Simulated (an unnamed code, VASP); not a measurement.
**CdSe: VASP beside the unnamed code**

The input POSCAR:

```
CdSe
1.0
    0.0000000000      3.0677809659      3.0677809659
    3.0677809659      0.0000000000      3.0677809659
    3.0677809659      3.0677809659      0.0000000000
Cd Se
1 1
Direct
    0.0000000000      0.0000000000      0.0000000000
    0.2500000000      0.2500000000      0.2500000000
```

File INCAR.step1:

```
SYSTEM = CdSe
PREC = Accurate
ENCUT = 520
ISMEAR = 0
SIGMA = 0.01
LREAL = .FALSE.
LASPH = .TRUE.
NELM = 80
NBANDS = 16
GGA = PE
ALGO = Normal
EDIFF = 1E-4
LWAVE = .TRUE.
LCHARG = .FALSE.
```

INCAR.step2

```
SYSTEM = CdSe
PREC = Accurate
ENCUT = 520
EDIFF = 1E-6
ISMEAR = 0
SIGMA = 0.01
LREAL = .FALSE.
LASPH = .TRUE.
NELM = 80
ALGO = Normal
ISIF = 2
LWAVE = .FALSE.
LCHARG = .FALSE.
METAGGA = R2SCAN
LMIXTAU = .TRUE.
NBANDS = 16
ISTART = 1
```

Contents of KPOINTS:

```
Automatic mesh
0
G
  6 6 6
  0 0 0
```

Input for the unnamed code:

```yaml
crystal:
  lattice:
    - [0.0, 3.0677809659, 3.0677809659]
    - [3.0677809659, 0.0, 3.0677809659]
    - [3.0677809659, 3.0677809659, 0.0]
  atoms:
    - { symbol: Cd, position: [0.0, 0.0, 0.0] }
    - { symbol: Se, position: [0.25, 0.25, 0.25] }
kpoints:
  mp_grid: { grid: [6, 6, 6] }
hamiltonian:
  xc: r2scan
scf:
  occupations: { method: fixed }
  n_extra_bands: 4
output:
  forces: true
  stress: true
  eigenvalues: true
```

Alike in both runs: task single point; functional r2SCAN; k mesh 6 × 6 × 6; no spin polarisation.

```csv
,VASP,unnamed code
version,VASP 6.6.1,unnamed code
potentials or method,"VASP PAW PBE potentials, release 64 (Cd, Se)","plane waves, PAW"
plane-wave cutoff (eV),520,500
occupations,"gaussian, width 0.01 eV",fixed
valence electrons in the cell,18,36
```

VASP gave:

| Quantity | Value |
| --- | --- |
| gap on the k mesh at the Fermi level (eV) | 1.03 |
| pressure (GPa) | 0.2 |

Question: Estimate the unnamed code's values.

Answer: gap on the k mesh at the Fermi level (eV): 1.04; pressure (GPa): 0.0.

VASP's potentials were made for PBE, not for r2SCAN. VASP's potentials hold 18 valence electrons a cell and the unnamed code's 36, so a difference there can come from the potentials and not from the codes.

How long it took:

|  | VASP | unnamed code |
| --- | --- | --- |
| wall time | not given | 12 s |
| run on | 1 core | 4 threads |
| processor | Intel Xeon Platinum 8488C (Sapphire Rapids) | not recorded |
| launch command | `mpirun -np 1 vasp_std > vasp.out` | `dft run input.yaml --threads 4 --pin off --max-ram 3686MiB --backend cpu --events-out ev --progress --plain --runs-dir out` |

Each time is that of a single run on a shared host, so it is rough. A time includes anything else that the run computed. The unnamed code was a development build. These times show the scale of the cost.
